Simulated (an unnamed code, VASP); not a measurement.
**Two plane-wave programs on SiGe2**

```xyz
3
Lattice="4.0227 0.0000 0.0000 -2.0113 3.4838 0.0000 0.0000 0.0000 17.7843" Properties=species:S:1:pos:R:3 pbc="T T T"
Ge    0.0000    2.3225    4.6843
Ge    2.0113    1.1613    4.0000
Si    0.6704    2.7096    7.1843
```

Alike in both runs: task single point; functional PBE; dispersion D3(BJ); k mesh 9 × 9 × 1; occupations gaussian, width 0.1 eV; collinear spin.

|  | VASP | unnamed code |
| --- | --- | --- |
| version | VASP 6.6.1 | unnamed code |
| potentials or method | VASP PAW PBE potentials, release 64 (Ge_d, Si) | scalar-relativistic, plane waves, PAW |
| plane-wave cutoff (eV) | 410 | 420 |
| valence electrons in the cell | 32 | 32 |

|  | VASP | unnamed code | unnamed code less VASP |
| --- | --- | --- | --- |
| gap on the k mesh at the Fermi level (eV) | none | none | - |
| rms of the force components (eV/Å) | 0.628 | 0.629 | +0.0014 |
| net moment per atom (μB) | 0.00 | 0.00 | 0.000 |
| work function, face that differs most (eV) | 3.91 | 3.92 | +0.002 |

Atom by atom the forces differ by 0.002 eV/Å (rms over components). A gap of «none» marks a metal or a gap that the smearing closes. The unnamed code's warnings: seeded moment not kept, xc potential rough in thin density.

Time and hardware:

- unnamed code: 26 s of wall time on 1 thread of an AMD EPYC 9R45 (Zen 5), started by `dft run input.yaml --threads 1 --pin off --max-ram 3072MiB --backend cpu --events-out ev --progress --plain --runs-dir out`.

Each time is that of a single run on a shared host, so it is rough. A time includes anything else that the run computed. The unnamed code was a development build. These times show the scale of the cost.
